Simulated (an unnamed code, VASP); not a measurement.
## Two plane-wave programs on Cs3Cu

```xyz
4
Lattice="5.2629 0.0000 0.0000 0.0000 5.2629 0.0000 0.0000 0.0000 5.2629" Properties=species:S:1:pos:R:3 pbc="T T T"
Cs    0.0000    2.6315    2.6315
Cs    2.6315    0.0000    2.6315
Cs    2.6315    2.6315    0.0000
Cu    0.0000    0.0000    0.0000
```

Alike in both runs: task relaxation of cell and atoms; functional PBE; k mesh 4 × 4 × 4; occupations gaussian, width 0.1 eV; no spin polarisation.

|  | VASP | unnamed code |
| --- | --- | --- |
| version | VASP 6.6.1 | unnamed code |
| potentials or method | VASP PAW PBE potentials, release 64 (Cs_sv, Cu), cutoff 600 eV | scalar-relativistic, plane waves, PAW |
| valence electrons in the cell | 38 | 46 |

```csv
,VASP,unnamed code,unnamed code less VASP
"gap on the k mesh at the Fermi level, each at its own relaxed structure (eV)",none,none,-
relaxed volume (Å³/atom),66.96,67.61,+0.649
relaxed cell length with the largest relative difference (Å),6.446,6.467,+0.0208
```

A gap of «none» marks a metal or a gap that the smearing closes. VASP's potentials hold 38 valence electrons a cell and the unnamed code's 46, so a difference there can come from the potentials and not from the codes.

Spin-orbit coupling is off throughout. Noted on VASP's run: the volume moved by over 15 %.

Cost of the runs:

|  | VASP | unnamed code |
| --- | --- | --- |
| wall time | not given | 39 s |
| run on | 1 core | 1 thread |
| processor | AMD EPYC 9R45 (Zen 5) | Arm Neoverse V1 |
| launch command | `mpirun -np 1 vasp_std > vasp.out` | `dft run input.yaml --threads 1 --pin off --max-ram 2560MiB --backend cpu --events-out ev --progress --plain --runs-dir out` |

Each time is that of a single run on a host shared with other jobs, which can slow it. The unnamed code's time covers its whole relaxation, of 8 steps. The unnamed code was a development build.
